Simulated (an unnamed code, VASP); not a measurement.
Al2Cu in VASP and in the unnamed code

```
Al Cu
1.0
     4.04670    0.00000    0.00000
     0.00000    4.04670    0.00000
     0.00000    0.00000    2.81953
Al Cu
2 1
Direct
  0.50000 0.00000 0.50000
  0.00000 0.50000 0.50000
  0.00000 0.00000 0.00000
```

Alike in both runs: functional LDA; k mesh 10 × 10 × 14; occupations fermi-dirac, width 0.15 eV; no spin polarisation.

The unnamed code relaxed the structure, and its values are those at the end. VASP's run is a single point on that final structure, the one shown.

|  | VASP | unnamed code |
| --- | --- | --- |
| version | VASP 6.6.1 | unnamed code |
| potentials or method | VASP PAW LDA potentials, release 64 (Al, Cu) | scalar-relativistic, plane waves, PAW |
| plane-wave cutoff (eV) | 520 | 420 |
| valence electrons in the cell | 17 | 25 |

```csv
,VASP,unnamed code,unnamed code less VASP
gap on the k mesh at the Fermi level (eV),none,none,-
pressure (GPa),0.3,0.0,-0.27
```

The unnamed code warns that its potentials were made for another functional, while VASP's fit it. LDA's correlation is that of Perdew and Zunger in VASP and of Perdew and Wang (1992) in the unnamed code. A gap of «none» marks a metal or a gap that the smearing closes. VASP's potentials hold 17 valence electrons a cell and the unnamed code's 25, so a difference there can come from the potentials and not from the codes.

Cost of the runs:

|  | VASP | unnamed code |
| --- | --- | --- |
| wall time | not given | 7.8 s |
| run on | 1 core | 4 threads |
| processor | Intel Xeon 6975P-C (Granite Rapids) | Arm Neoverse V2 |
| launch command | `mpirun -np 1 vasp_std > vasp.out` | `dft run input.yaml --threads 4 --pin off --max-ram 10240MiB --backend cpu --events-out ev --progress --plain --runs-dir out` |

Each run was timed once on a shared host, so it is rough. The unnamed code's time covers its whole relaxation, of 4 steps. The unnamed code was a development build. These times show the scale of the cost.
